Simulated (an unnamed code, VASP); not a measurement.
# Ga4As3N: VASP beside the unnamed code

```
Ga As N
1.0
     3.94986   -5.93492    0.00000
     3.94986    5.93492    0.00000
     0.00000    0.00000    3.11102
Ga As N
4 3 1
Direct
  0.82468 0.82468 0.00000
  0.70789 0.29211 0.50000
  0.29211 0.70789 0.50000
  0.17532 0.17532 0.00000
  0.00000 0.50000 0.00000
  0.50000 0.50000 0.50000
  0.50000 0.00000 0.00000
  0.00000 0.00000 0.50000
```

Alike in both runs: functional PBE; k mesh 4 × 4 × 4; occupations gaussian, width 0.1 eV; no spin polarisation.

The unnamed code relaxed the structure, and its values are those at the end. VASP's run is a single point on that final structure, the one shown.

```csv
,VASP,unnamed code
version,VASP 6.6.1,unnamed code
potentials or method,"VASP PAW PBE potentials, release 64 (Ga_d, As, N)","scalar-relativistic, plane waves, PAW"
plane-wave cutoff (eV),520,420
valence electrons in the cell,72,102
```

VASP gave:

- gap on the k mesh at the Fermi level (eV): none
- pressure (GPa): 0.3
- rms of the force components (eV/Å): 0.011

Which values does the unnamed code return?

gap on the k mesh at the Fermi level (eV): none; pressure (GPa): 0.1; rms of the force components (eV/Å): 0.004.

A gap of «none» marks a metal or a gap that the smearing closes. VASP's potentials hold 72 valence electrons a cell and the unnamed code's 102, so a difference there can come from the potentials and not from the codes.

The k mesh is coarse, so the values compare programs but aren't converged.

Time and hardware:

- unnamed code: 272 s of wall time on 1 thread of an Intel Xeon Platinum 8488C (Sapphire Rapids), started by `dft run input.yaml --threads 1 --pin off --max-ram 2560MiB --backend cpu --events-out ev --progress --plain --runs-dir out`.

Each time is that of a single run on a shared host, so it is rough. The unnamed code's time covers its whole relaxation, of 20 steps. The unnamed code was a development build.
